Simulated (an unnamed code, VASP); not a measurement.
**NaCl in VASP and in the unnamed code**

```
Na Cl
1.0
     0.00000    2.71848    2.94502
     2.71848    0.00000    2.94502
     2.71848    2.71848    0.00000
Na Cl
1 1
Direct
  0.00000 0.00000 0.00000
  0.50000 0.50000 0.50000
```

Change from the starting cell: strain -0.040 along x and y, +0.040 along z, atoms carried along.

Alike in both runs: task single point; functional PBEsol; k mesh 8 × 8 × 8; occupations gaussian, width 0.05 eV; no spin polarisation.

|  | VASP | unnamed code |
| --- | --- | --- |
| version | VASP 6.6.1 | unnamed code |
| potentials or method | VASP PAW PBE potentials, release 64 (Na_pv, Cl) | scalar-relativistic, plane waves, PAW |
| plane-wave cutoff (eV) | 520 | 420 |
| valence electrons in the cell | 14 | 16 |

|  | VASP | unnamed code | unnamed code less VASP |
| --- | --- | --- | --- |
| gap on the k mesh at the Fermi level (eV) | 5.02 | 5.03 | +0.003 |
| least direct gap on the mesh (eV) | 5.02 | 5.03 | +0.003 |
| pressure (GPa) | 0.7 | 0.7 | -0.03 |
| traceless stress, the component that is largest in VASP (GPa) | -2.21 | -2.17 | +0.040 |

VASP's potentials were made for PBE, not for PBEsol. VASP's potentials hold 14 valence electrons a cell and the unnamed code's 16, so a difference there can come from the potentials and not from the codes.

Time and hardware:

|  | VASP | unnamed code |
| --- | --- | --- |
| wall time | not given | 2 s |
| run on | 1 core | 1 thread |
| processor | AMD EPYC 9R45 (Zen 5) | not recorded |
| launch command | `mpirun -np 1 vasp_std > vasp.out` | `dft run input.yaml --threads 1 --pin off --max-ram 1228MiB --backend cpu --events-out ev --progress --plain --runs-dir out` |

Each run was timed once on a shared host, so it is rough. A time includes anything else that the run computed. The unnamed code was a development build. These times show the scale of the cost.
